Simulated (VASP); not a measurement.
Write the native input for VASP 6.6.1 that does the following.

```yaml
Task: relaxation of cell and atoms
Functional: PBEsol
Potentials_or_basis: VASP PAW PBE potentials, release 64 (Pb_d, Se)
Cutoff: 600 eV
k_mesh: 10 × 10 × 10
Occupations: gaussian, width 0.01 eV
Spin: no spin polarisation
Dipole_correction: no
Further_INCAR_settings: ALGO = Normal; EDIFF = 1e-06; IBRION = 2; EDIFFG = -0.005; NSW = 100; ISIF = 3
```

The structure of PbSe lies in POSCAR:

```
PbSe
1.0
    0.0000000000      3.0606500000      3.0606500000
    3.0606500000      0.0000000000      3.0606500000
    3.0606500000      3.0606500000      0.0000000000
Pb Se
1 1
Direct
    0.0000000000      0.0000000000      0.0000000000
    0.5000000000      0.5000000000      0.5000000000
```

These files were run (other wordings do the same):

INCAR

```
  PREC = Accurate
  ENCUT = 600
  EDIFF = 1E-6
  ISMEAR = 0
  SIGMA = 0.01
  LREAL = False
  LASPH = True
  NELM = 100
  ALGO = Normal
  ISIF = 3
  LWAVE = False
  LCHARG = False
  GGA = PS
  IBRION = 2
  NSW = 100
  EDIFFG = -0.005
```

KPOINTS

```
regular mesh
0
Gamma
  10 10 10
```

Potentials or basis: VASP PAW PBE potentials, release 64 (Pb_d, Se).

Run with:

```bash
$ cat potpaw_PBE.64/Pb_d/POTCAR potpaw_PBE.64/Se/POTCAR > POTCAR
$ mpirun -np 1 vasp_std > vasp.out
```

Results of the run:

```yaml
Relaxed_volume: 28.44 Å³/atom
Relaxed_cell: a = 4.317 Å, b = 4.317 Å, c = 4.317 Å, α = 60.00°, β = 60.00°, γ = 60.00°
Space_group_after_relaxing_to_0.1_Å: Fm-3m (No. 225)
Energy_gained_by_relaxing: 0.3 meV/atom
Ionic_steps: 3
Pressure_after_relaxing: 0.0 GPa
Band_gap_on_the_k_mesh: 0.17 eV
```

Caveat: the PAW data sets were made with another functional, which shifts forces and pressure a little; spin-orbit coupling is left out, which moves the levels of the heavy elements.

It took 3 min on 1 thread of Intel Xeon 8259CL, with other jobs on the host, peak memory 0.2 GiB.
